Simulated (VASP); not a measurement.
Runs of VASP 6.6.1 on SnH2. The structure is cubic, space group Fm-3m (No. 225). Conventional cell: a = 5.309 Å, b = 5.309 Å, c = 5.309 Å, α = 90.00°, β = 90.00°, γ = 90.00°. Sn (site symmetry m-3m) has 8 H at 2.30 Å within 3.0 Å. H (site symmetry -43m) has 4 Sn at 2.30 Å and 6 H at 2.65 Å within 3.0 Å. 

```tsv
level	k mesh	cutoff (eV)	grid for exact exchange (PRECFOCK)	share of exact exchange	screening parameter	gap on the mesh (eV)	pressure (GPa)
PBE-based screened hybrid with 30 % exact exchange	4 × 4 × 4	400	Normal	0.3	0.3 1/Å	none	-1.8
PBE0	4 × 4 × 4	400	Normal	0.25	-	none	(a)
PBEsol+D3(BJ)	6 × 6 × 6	500	-	-	-	none	2.9
HSE06	4 × 4 × 4	400	Normal	0.25	0.2079 1/Å	none	(b)
PBEsol	3 × 3 × 3	500	-	-	-	none	4.5
```

Alike in all rows: task single point; potentials or basis VASP PAW PBE potentials, release 64 (Sn_d, H); no spin polarisation; cell as given; smearing fermi-dirac 0.02 eV.

Problem. Fill in the values left out.

Solution. (a) -2.3; (b) -1.9.

Caveats: some runs use coarse meshes; the structure was generated, so it needn't be the stable form of SnH2; the PAW data sets were made with another functional, which shifts forces and pressure a little; spin-orbit coupling is left out, which moves the levels of the heavy elements.

A k mesh can miss the band edges, and the runs leave out spin-orbit coupling on Sn.

A gap of «none» marks levels without a gap at the run's occupations.

Time and hardware: 5 timed runs behind this (inputs of 3 atoms) took 10 s to 3.4 min of wall time each (median 1.8 min), on one MPI rank of Intel Xeon (Emerald Rapids) or Intel Xeon 8481C. Of these: PBEsol+D3(BJ) single point, 10 s; PBEsol single point, 10 s; PBE0 single point, 1.8 min; HSE06 single point, 3.4 min. Launch command: `mpirun -np 1 vasp_std > vasp.out`. This isn't a like-for-like benchmark. The hosts were shared with other jobs.
